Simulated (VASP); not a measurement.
## In2WSe3: single point with PBE

In2WSe3:

```xyz
6
Lattice="3.8612 2.2293 4.3186 -3.8612 2.2293 4.3186 0.0000 -4.4585 4.3186" Properties=species:S:1:pos:R:3 pbc="T T T"
In    0.0000    0.0000    3.7918
In    0.0000    0.0000   10.9113
W     0.0000    0.0000    0.7577
Se    1.8540   -1.0704    9.0437
Se    0.0000    2.1408    9.0437
Se   -1.8540   -1.0704    9.0437
```

The cell was generated, and may not be a known phase.

- Program: VASP 6.6.1
- Task: single point
- Functional: PBE
- Potentials or basis: VASP PAW PBE potentials, release 64 (In_d, W_sv, Se)
- Cutoff: 500 eV
- k mesh: 2 × 2 × 2
- Occupations: gaussian, width 0.15 eV
- Spin: no spin polarisation

```yaml
Pressure: 0.2 GPa
Largest_force: 0.044 eV/Å
Band_gap_on_the_k_mesh: zero (filled and empty bands touch)
```

Forces on the atoms (eV/Å):
```
In   0.000  0.000  0.044
In   0.000  0.000 -0.011
W    0.000  0.000 -0.027
Se  -0.029  0.017 -0.002
Se   0.000 -0.034 -0.002
Se   0.029  0.017 -0.002
```

Stress tensor (GPa, compression positive):
```
0.33 0.00 0.00
0.00 0.33 0.00
0.00 0.00 0.07
```

Levels at points of the mesh, in eV from the Fermi level:
| k point | band 27 | band 28 | band 29 | band 30 | band 31 | band 32 |
| --- | --- | --- | --- | --- | --- | --- |
| (0.00, 0.00, 0.00) | -2.65 | -1.44 | -0.27 | 0.11 | 0.11 | 1.37 |
| (0.50, 0.00, 0.00) | -2.11 | -1.98 | -0.71 | 0.41 | 0.67 | 1.10 |
| (0.50, 0.50, 0.00) | -2.06 | -1.30 | -0.53 | 0.14 | 0.96 | 1.14 |
| (0.50, 0.50, 0.50) | -1.44 | -1.30 | 0.08 | 0.08 | 1.22 | 1.55 |

It took 30 s on 1 thread of Intel Xeon 8481C, on a shared host, peak memory 0.33 GiB.

Caveat: the k points lie up to 0.53 Å⁻¹ apart; spin-orbit coupling is left out, which moves the levels of the heavy elements.
